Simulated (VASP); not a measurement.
The system is Al3BP4.

```
Al B P
1.0
     3.47999    0.00000    0.00000
    -1.74000    3.01376    0.00000
     0.00000    0.00000   11.31297
Al B P
3 1 4
Cartesian
  0.0000 0.0000 8.4797
  0.0000 2.0092 0.0955
  0.0000 2.0092 5.5493
  0.0000 0.0000 2.7914
  0.0000 0.0000 0.8453
  0.0000 0.0000 6.3138
  0.0000 2.0092 3.3533
  0.0000 2.0092 9.2349
```

The cell was generated, and may not be a known phase.

```yaml
Program: VASP 6.6.1
Task: relaxation of cell and atoms
Functional: PBE
Potentials_or_basis: VASP PAW PBE potentials, release 64 (Al, B, P)
Cutoff: 500 eV
k_mesh: 5 × 5 × 2
Occupations: gaussian, width 0.2 eV
Spin: no spin polarisation
```

At the start: pressure 34.4 GPa; volume 14.83 Å³/atom.

Question: Where does the relaxation end?

Answer: Over 9 steps the energy falls by 356.6 meV/atom and the volume is 18.63 Å³/atom (+25.6 %); space group P3m1 (No. 156, to 0.1 Å) before and after.

The path:
```tsv
step	energy change (eV)	largest force (eV/Å)	pressure (GPa)	volume (Å³)
1	0.0000	1.9768	34.40	118.65
2	-1.2714	1.1094	-12.20	182.12
3	-2.8046	0.8000	-0.51	149.89
4	-2.8055	0.7881	-0.09	149.22
5	-2.8418	0.2284	-0.07	149.36
6	-2.8431	0.2825	-0.05	149.39
7	-2.8491	0.1393	-0.04	149.27
8	-2.8512	0.1389	-0.02	149.16
9	-2.8527	0.0652	0.00	149.06
```

Final structure:
```
Al B P
1.0
     3.71982    0.00000    0.00000
    -1.85991    3.22146    0.00000
     0.00000    0.00000   12.43928
Al B P
3 1 4
Direct
  0.00000 0.00000 0.74812
  0.33333 0.66667 0.01007
  0.33333 0.66667 0.48661
  0.00000 0.00000 0.24286
  0.00000 0.00000 0.08236
  0.00000 0.00000 0.55779
  0.33333 0.66667 0.29346
  0.33333 0.66667 0.81953
```

Caveat: the volume moved by over 15 % at a fixed basis, so the end points are rough; the relaxation stopped at a loose force limit of 0.08 eV/Å, so its end isn't a converged minimum.

Run time: the PBE cell relaxation behind this (8 atoms in its input) needed 3 min of wall time on one MPI rank of Intel Xeon 8481C. The command was `mpirun -np 1 vasp_std > vasp.out`. The host was shared, so the time is rough.
